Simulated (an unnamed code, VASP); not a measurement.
## Ge: VASP beside the unnamed code

```xyz
2
Lattice="2.9967 0.0000 0.0000 -1.4984 2.5952 0.0000 0.0000 0.0000 4.9123" Properties=species:S:1:pos:R:3 pbc="T T T"
Ge    0.0000    1.7301    1.2281
Ge    1.4984    0.8651    3.6842
```

Alike in both runs: task relaxation of cell and atoms; functional PBE; k mesh 21 × 21 × 12; occupations gaussian, width 0.1 eV; no spin polarisation.

|  | VASP | unnamed code |
| --- | --- | --- |
| version | VASP 6.6.1 | unnamed code |
| potentials or method | VASP PAW PBE potentials, release 64 (Ge_d) | scalar-relativistic, plane waves, PAW |
| plane-wave cutoff (eV) | 600 | 420 |
| valence electrons in the cell | 28 | 28 |

|  | VASP | unnamed code | unnamed code less VASP |
| --- | --- | --- | --- |
| gap on the k mesh at the Fermi level, each at its own relaxed structure (eV) | none | none | - |
| relaxed volume (Å³/atom) | 19.41 | 19.35 | -0.059 |
| relaxed length of the cell vector where the two differ most in proportion (Å) | 2.992 | 2.988 | -0.0045 |

A gap of «none» marks a metal or a gap that the smearing closes.
